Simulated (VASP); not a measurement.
Al:

```xyz
1
Lattice="-1.5642 1.5642 1.5642 1.5642 -1.5642 1.5642 1.5642 1.5642 -1.5642" Properties=species:S:1:pos:R:3 pbc="T T T"
Al    0.0000    0.0000    0.0000
```

This isn't the form of Al at room conditions, which is fcc.

- Program: VASP 6.6.1
- Task: relaxation of cell and atoms
- Functional: LDA
- Potentials or basis: VASP PAW LDA potentials, release 64 (Al)
- Cutoff: 620 eV
- k mesh: 16 × 16 × 16
- Occupations: fermi-dirac, width 0.02 eV
- Spin: no spin polarisation

At the start: pressure 4.9 GPa; volume 15.31 Å³/atom.

Problem. Where does the relaxation end?

Solution. Over 5 steps the energy falls by 13.3 meV/atom and the volume is 16.22 Å³/atom (+5.9 %); space group Im-3m (No. 229, to 0.1 Å) before and after.

The path:
```tsv
step	energy change (eV)	largest force (eV/Å)	pressure (GPa)	volume (Å³)
1	0.0000	0.0000	4.86	15.31
2	-0.0130	0.0000	-0.65	16.36
3	-0.0133	0.0000	0.00	16.22
4	-0.0133	0.0000	0.00	16.22
5	-0.0133	0.0000	0.00	16.22
```

Final structure:
```cif
data_structure
_symmetry_space_group_name_H-M 'P 1'
_symmetry_Int_Tables_number 1
_cell_length_a 2.7620
_cell_length_b 2.7620
_cell_length_c 2.7620
_cell_angle_alpha 109.471
_cell_angle_beta 109.471
_cell_angle_gamma 109.471
_cell_volume 16.22
loop_
_atom_site_label
_atom_site_type_symbol
_atom_site_fract_x
_atom_site_fract_y
_atom_site_fract_z
_atom_site_occupancy
Al1 Al 0.00000 0.00000 0.00000 1
```

Timing: the LDA cell relaxation behind this took 93 s (wall time) on one MPI rank of AMD EPYC 7R43 (Zen 3). Launch command: `mpirun -np 1 vasp_std > vasp.out`. The host was shared, so the time is rough.
